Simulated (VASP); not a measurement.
Write the native input for VASP 6.6.1 that does the following.

```yaml
Task: single point
Functional: PBE
Potentials_or_basis: VASP PAW PBE potentials, release 64 (F, H)
Cutoff: 520 eV
k_mesh: 1 × 1 × 1
Occupations: fermi-dirac, width 0.02 eV
Spin: no spin polarisation
Dipole_correction: no
Further_INCAR_settings: LREAL = Auto; ALGO = Normal; EDIFF = 1e-06; NBANDS = 46
```

The structure of HF lies in POSCAR:

```
HF
1.0
    6.4792240000      0.0000000000      0.0000000000
    0.0000000000      6.4792240000      0.0000000000
    0.0000000000      0.0000000000      6.4792240000
F H
8 8
Direct
    0.0538953430      0.3034313986      0.2738908240
    0.7672215068      0.5913671143      0.3610463228
    0.6931385610      1.0679519646      0.9778640158
    0.3500727865      0.7347947841      1.0263729113
    0.2067222865      0.8640540904      0.3565550442
    0.8539911570      0.8341894029      0.6856685307
    1.0780611999      0.3057464906      0.6558655790
    0.2576234438      0.9564879992      0.7018124393
    0.0890075725      0.2953285764      0.4208837355
    0.8958788892      0.5303104199      0.3053452080
    0.6678268879      0.9838060854      0.8648875236
    0.2866855660      0.8108224071      0.9138285696
    0.2476685480      0.8406716607      0.2100560191
    0.8243271108      0.7519264653      0.5588940898
    1.1336234092      0.1821205749      0.7030625890
    0.2642446071      0.8823433177      0.5803472762
```

The input as run:

INCAR

```
PREC = Accurate
ENCUT = 520
EDIFF = 1E-6
ISMEAR = -1
SIGMA = 0.02
LREAL = Auto
LASPH = T
NELM = 60
ALGO = Normal
ISIF = 2
LWAVE = F
LCHARG = F
GGA = PE
NBANDS = 46
```

KPOINTS

```
Automatic mesh
0
Gamma
  1 1 1
```

Potentials or basis: VASP PAW PBE potentials, release 64 (F, H).

Command:

```sh
$ cat potpaw_PBE.64/F/POTCAR potpaw_PBE.64/H/POTCAR > POTCAR
$ mpirun -np 1 vasp_gam > vasp.out
```

Results of the run:

The pressure is 0.1 GPa and the largest force is 3.254 eV/Å.

Caveat: the k points lie up to 0.97 Å⁻¹ apart, too coarse for converged energies, forces and pressures.

Wall time 26 s on 1 thread of Intel(R) Xeon(R) Platinum 8375C CPU @ 2.90GHz (Ice Lake) (shared host), peak memory 0.29 GiB.
